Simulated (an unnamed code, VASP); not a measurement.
One calculation of Zn4SeS3, two programs

```xyz
8
Lattice="-2.7554 2.7554 5.5087 2.7554 -2.7554 5.5087 2.7554 2.7554 -5.5087" Properties=species:S:1:pos:R:3 pbc="T T T"
Zn    1.4182   -1.4182    6.9203
Zn    1.3372    1.3372   -1.4115
Zn   -1.4182    1.4182    6.9203
Zn    1.4182    1.4182    4.0972
Se    0.0000    0.0000    5.5087
S     0.0000    2.7554    2.7544
S     2.7554    0.0000    2.7544
S     0.0000    0.0000    0.0000
```

Alike in both runs: functional PBE; k mesh 4 × 4 × 4; occupations gaussian, width 0.1 eV; no spin polarisation.

The unnamed code relaxed the structure, and its values are those at the end. VASP's run is a single point on that final structure, the one shown.

```csv
,VASP,unnamed code
version,VASP 6.6.1,unnamed code
potentials or method,"VASP PAW PBE potentials, release 64 (Zn, Se, S)","scalar-relativistic, plane waves, PAW"
plane-wave cutoff (eV),520,420
valence electrons in the cell,72,82
```

```tsv
	VASP	unnamed code	unnamed code less VASP
gap on the k mesh at the Fermi level (eV)	1.78	1.78	-0.003
least direct gap on the mesh (eV)	1.78	1.78	-0.003
pressure (GPa)	0.3	0.2	-0.16
rms of the force components (eV/Å)	0.024	0.022	-0.0019
```

The functional is the same, so the differences come from potentials, cutoffs and numerics. VASP's potentials hold 72 valence electrons a cell and the unnamed code's 82, so a difference there can come from the potentials and not from the codes.

How long it took:

|  | unnamed code | VASP |
| --- | --- | --- |
| wall time | 86 s | not given |
| run on | 1 thread | 1 core |
| processor | Intel Xeon at 2.5 GHz (Skylake/Cascade Lake) | AMD EPYC 7R13 |
| launch command | `dft run input.yaml --threads 1 --pin off --max-ram 2560MiB --backend cpu --events-out ev --progress --plain --runs-dir out` | `mpirun -np 1 vasp_std > vasp.out` |

Each run was timed once on a host shared with other jobs, which can slow it. The unnamed code's time covers its whole relaxation, of 4 steps. The unnamed code was a development build.
